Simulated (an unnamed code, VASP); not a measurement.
**One calculation of Yb3BP3, two programs**

```
Yb B P
1.0
     5.19551    0.00000    0.00000
     0.00000    5.19551    0.00000
     0.00000    0.00000    5.19551
Yb B P
3 1 3
Direct
  0.50000 0.50000 0.00000
  0.00000 0.50000 0.50000
  0.50000 0.00000 0.50000
  0.50000 0.50000 0.50000
  0.50000 0.00000 0.00000
  0.00000 0.50000 0.00000
  0.00000 0.00000 0.50000
```

Change from the starting cell: species swapped into the Ce3GaBr3 type (Pm-3m, No. 221).

Alike in both runs: task relaxation of cell and atoms; functional PBE; k mesh 4 × 4 × 4; occupations gaussian, width 0.1 eV; no spin polarisation.

|  | VASP | unnamed code |
| --- | --- | --- |
| version | VASP 6.6.1 | unnamed code |
| potentials or method | VASP PAW PBE potentials, release 64 (Yb, B, P) | scalar-relativistic, plane waves, PAW |
| plane-wave cutoff (eV) | 600 | 420 |
| valence electrons in the cell | 90 | 90 |

The unnamed code gave:

```
gap on the k mesh at the Fermi level, each at its own relaxed structure (eV)  : none
relaxed volume (Å³/atom)                                                      : 23.11
relaxed length of the cell vector where the two differ most in proportion (Å) : 5.449
```

Which values does VASP return?

gap on the k mesh at the Fermi level, each at its own relaxed structure (eV): none; relaxed volume (Å³/atom): 23.24; relaxed length of the cell vector where the two differ most in proportion (Å): 5.459.

A gap of «none» marks a metal or a gap that the smearing closes.

Neither program's run includes spin-orbit coupling. Noted on VASP's run: the volume moved by over 15 %.

How long it took:

- unnamed code: 21 s of wall time on 1 thread of an Arm Neoverse V2, started by `dft run input.yaml --threads 1 --pin off --max-ram 2048MiB --backend cpu --events-out ev --progress --plain --runs-dir out`.

Each time is that of a single run on a shared host, so it is rough. The unnamed code's time covers its whole relaxation, of 3 steps. The unnamed code was a development build.
